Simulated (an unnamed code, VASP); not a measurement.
**Os: VASP beside the unnamed code**

INCAR

```
ALGO     = Normal         # electronic algorithm
EDIFF    = 1E-6           # SCF threshold, eV
ENCUT    = 600            # plane-wave cutoff, eV
GGA      = PE             # functional
GGA_COMPAT= F            
ISIF     = 2              # what is computed and relaxed
ISMEAR   = 0              # smearing method
LASPH    = T              # aspherical terms in the spheres
LCHARG   = F              # write CHGCAR
LREAL    = F              # projectors in reciprocal space
LWAVE    = F              # write WAVECAR
NBANDS   = 19             # bands
NELM     = 120            # most SCF steps
PREC     = Accurate       # precision mode
SIGMA    = 0.1            # smearing width, eV
```

Contents of KPOINTS:

```
k-points
0
Gamma
  6 6 6
```

Contents of POSCAR:

```
Os
1.0
    4.5547359317      0.0000000000      0.0000000000
   -2.2773679658      3.9445170243      0.0000000000
    0.0000000000      0.0000000000      2.6672440900
Os
3
Direct
    0.6666666700      0.3333333300      0.5000000000
    0.3333333300      0.6666666700      0.5000000000
    0.0000000000      0.0000000000      0.0000000000
```

Input for the unnamed code:

```yaml
crystal:
  lattice:
    - [4.5547359317, 0.0, 0.0]
    - [-2.2773679658, 3.9445170243, 0.0]
    - [0.0, 0.0, 2.66724409]
  atoms:
    - { symbol: Os, position: [0.66666667, 0.33333333, 0.5] }
    - { symbol: Os, position: [0.33333333, 0.66666667, 0.5] }
    - { symbol: Os, position: [0.0, 0.0, 0.0] }
basis:
  ecutwfc: 420
kpoints:
  mp_grid: { grid: [6, 6, 6] }
hamiltonian:
  xc: pbe
scf:
  occupations: { method: gaussian, width: 0.1 }
output:
  forces: true
  stress: true
  eigenvalues: true
```

Alike in both runs: task single point; functional PBE; k mesh 6 × 6 × 6; occupations gaussian, width 0.1 eV; no spin polarisation.

|  | VASP | unnamed code |
| --- | --- | --- |
| version | VASP 6.6.1 | unnamed code |
| potentials or method | VASP PAW PBE potentials, release 64 (Os) | scalar-relativistic, plane waves, PAW |
| plane-wave cutoff (eV) | 600 | 420 |
| valence electrons in the cell | 24 | 48 |

|  | VASP | unnamed code | unnamed code less VASP |
| --- | --- | --- | --- |
| gap on the k mesh at the Fermi level (eV) | none | none | - |
| pressure (GPa) | -25.2 | -24.8 | +0.42 |
| traceless stress, the component that is largest in VASP (GPa) | 23.53 | 23.79 | +0.265 |

A gap of «none» marks a metal or a gap that the smearing closes. VASP's potentials hold 24 valence electrons a cell and the unnamed code's 48, so a difference there can come from the potentials and not from the codes.

The k mesh is coarse, so the values compare programs but aren't converged. Spin-orbit coupling is off throughout.

Cost of the runs:

- unnamed code: 3.5 s of wall time on 1 thread (processor not recorded), started by `dft run input.yaml --threads 1 --pin off --max-ram 1331MiB --backend cpu --events-out ev --progress --plain --runs-dir out`.

Each run was timed once on a shared host, so it is rough. A run may also have computed things that aren't shown. The unnamed code was a development build.
